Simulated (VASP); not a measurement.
## InGa3As4: single point with PBE

Crystal: InGa3As4.

```
In Ga As
1.0
    -2.93077    2.93077    5.85116
     2.93077   -2.93077    5.85116
     2.93077    2.93077   -5.85116
In Ga As
1 3 4
Direct
  0.00000 0.00000 0.00000
  0.50000 0.50000 0.00000
  0.25000 0.75000 0.50000
  0.75000 0.25000 0.50000
  0.13282 0.13282 0.52480
  0.60802 0.60802 0.47520
  0.39198 0.86718 0.00000
  0.86718 0.39198 0.00000
```

* Program: VASP 6.6.1
* Task: single point
* Functional: PBE
* Potentials or basis: VASP PAW PBE potentials, release 64 (In_d, Ga_d, As)
* Cutoff: 500 eV
* k mesh: 4 × 4 × 4
* Occupations: gaussian, width 0.2 eV
* Spin: no spin polarisation
* Dipole correction: no
* Further INCAR settings: ALGO = Normal; EDIFF = 1e-06; NBANDS = 46

```
Pressure               : 0.1 GPa
Largest force          : 0.023 eV/Å
Band gap on the k mesh : zero (filled and empty bands touch)
```

Forces on the atoms (eV/Å):
```
In   0.000  0.000  0.000
Ga   0.000  0.000  0.000
Ga   0.000  0.000  0.000
Ga   0.000  0.000  0.000
As  -0.011 -0.011 -0.016
As   0.011  0.011 -0.016
As   0.011 -0.011  0.016
As  -0.011  0.011  0.016
```

Levels at points of the mesh, in eV from the Fermi level:
| k point | band 33 | band 34 | band 35 | band 36 | band 37 | band 38 | band 39 | band 40 |
| --- | --- | --- | --- | --- | --- | --- | --- | --- |
| (0.00, 0.00, 0.00) | -2.44 | -0.18 | -0.11 | -0.07 | -0.07 | 1.51 | 1.67 | 3.66 |
| (0.50, 0.00, 0.00) | -2.21 | -1.88 | -1.23 | -1.18 | 2.53 | 2.95 | 2.97 | 3.08 |
| (0.50, 0.50, 0.00) | -1.18 | -1.10 | -0.92 | -0.92 | 0.62 | 0.90 | 2.21 | 2.73 |
| (0.50, 0.50, 0.50) | -1.75 | -1.75 | -1.37 | -1.37 | 1.53 | 1.53 | 1.60 | 1.79 |

Wall time 3.4 min on 1 thread of Intel Xeon 8481C, with other jobs on the host, peak memory 0.46 GiB.

Caveat: semilocal functionals underestimate gaps, and a narrow one can read as zero; spin-orbit coupling is left out, which moves the levels of the heavy elements.
